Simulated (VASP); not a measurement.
Set up this calculation in VASP 6.6.1, as the native input.

- Task: single point
- Functional: revPBE
- Potentials or basis: VASP PAW PBE potentials, release 64 (Nb_sv)
- Cutoff: 500 eV
- k mesh: 9 × 9 × 9
- Occupations: fermi-dirac, width 0.1 eV
- Spin: no spin polarisation
- Dipole correction: no
- Further INCAR settings: ALGO = Normal; EDIFF = 1e-06; NBANDS = 20

The structure of Nb lies in POSCAR:

```
Nb
1.0
    0.0000000000      2.9768944074      2.9768944074
    2.9768944074      0.0000000000      2.9768944074
    2.9768944074      2.9768944074      0.0000000000
Nb
2
Direct
    0.1250000000      0.1250000000      0.1250000000
    0.8750000000      0.8750000000      0.8750000000
```

This isn't the form of Nb at room conditions, which is bcc.

These files were run (other wordings do the same):

INCAR

```
SYSTEM = Nb
PREC     = Accurate       ! precision mode
ENCUT    = 500            ! plane-wave cutoff, eV
EDIFF    = 1E-6           ! SCF threshold, eV
ISMEAR   = -1             ! smearing method
SIGMA    = 0.1            ! smearing width, eV
LREAL    = .FALSE.        ! projectors in reciprocal space
LASPH    = .TRUE.         ! aspherical terms in the spheres
NELM     = 120            ! most SCF steps
ALGO     = Normal         ! electronic algorithm
ISIF     = 2              ! what is computed and relaxed
LWAVE    = .FALSE.        ! write WAVECAR
LCHARG   = .FALSE.        ! write CHGCAR
GGA      = RE             ! functional
NBANDS   = 20             ! bands
GGA_COMPAT= .FALSE.
```

KPOINTS

```
regular mesh
0
G
  9 9 9
  0 0 0
```

Potentials or basis: VASP PAW PBE potentials, release 64 (Nb_sv).

Launch:

```bash
$ cat potpaw_PBE.64/Nb_sv/POTCAR > POTCAR
$ mpirun -np 1 vasp_std > vasp.out
```

Results of the run:

* Pressure: -0.1 GPa
* Band gap on the k mesh: zero (bands 13 and 14 overlap by 0.96 eV)

Caveat: the PAW data sets were made with another functional, which shifts forces and pressure a little.

Wall time 24 s on 1 thread of Intel Xeon 8481C, on a shared host, peak memory 0.18 GiB.
